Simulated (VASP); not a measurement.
# EuSb: single point with PBE

EuSb:

```xyz
2
Lattice="0.0000 3.4598 3.4598 3.4598 0.0000 3.4598 3.4598 3.4598 0.0000" Properties=species:S:1:pos:R:3 pbc="T T T"
Eu    0.0000    0.0000    0.0000
Sb    1.7299    1.7299    1.7299
```

```
Program             : VASP 6.6.1
Task                : single point
Functional          : PBE
Potentials or basis : VASP PAW PBE potentials, release 64 (Eu, Sb)
Cutoff              : 520 eV
k mesh              : 6 × 6 × 6
Occupations         : gaussian, width 0.05 eV
Spin                : collinear spin, ferromagnetic start
Starting moments    : [7.12, 0.0] μB
```

```json
{
  "Pressure": "4.2 GPa",
  "Band gap on the k mesh": "zero (filled and empty bands overlap)",
  "Net moment": "6.01 μB per cell",
  "Site moments": "Eu +6.34; Sb -0.24 μB",
  "Valence electrons inside the program's atomic spheres": "Eu 14.70; Sb 2.58"
}
```

Levels at points of the mesh, in eV from the Fermi level:
Spin up:
```
           k point  band 11  band 12  band 13  band 14  band 15  band 16  band 17  band 18
(0.00, 0.00, 0.00)    -0.30    -0.30    -0.15    -0.15    -0.15     2.85     3.14     3.14
(0.50, 0.00, 0.00)    -0.33    -0.33    -0.30    -0.02    -0.02     3.18     3.47     3.47
(0.50, 0.50, 0.00)    -0.34    -0.34    -0.33     0.36     0.36     1.54     3.03     3.93
```
Spin down:
```csv
k point,band 4,band 5,band 6,band 7,band 8,band 9,band 10,band 11,band 12,band 13
"(0.00, 0.00, 0.00)",-17.66,-8.35,-0.69,-0.69,-0.69,2.55,3.71,3.71,4.24,4.24
"(0.50, 0.00, 0.00)",-17.67,-7.74,-1.66,-0.43,-0.43,3.46,3.82,3.82,3.83,4.25
"(0.50, 0.50, 0.00)",-17.70,-7.53,-2.00,-0.04,-0.04,1.84,3.30,4.18,4.18,4.19
```

Run time: 110 s on 1 thread of Intel(R) Xeon(R) Platinum 8259CL CPU @ 2.50GHz (Skylake/Cascade Lake), with other jobs on the host, peak memory 0.27 GiB.

Caveat: spin-orbit coupling is left out, which moves the levels of the heavy elements; a cell with one magnetic atom can't hold antiferromagnetic order, which such compounds often take; without U or exact exchange the f levels are misplaced, which can close gaps and shift moments and volumes. The state reached can hang on the start; a lower one may exist.
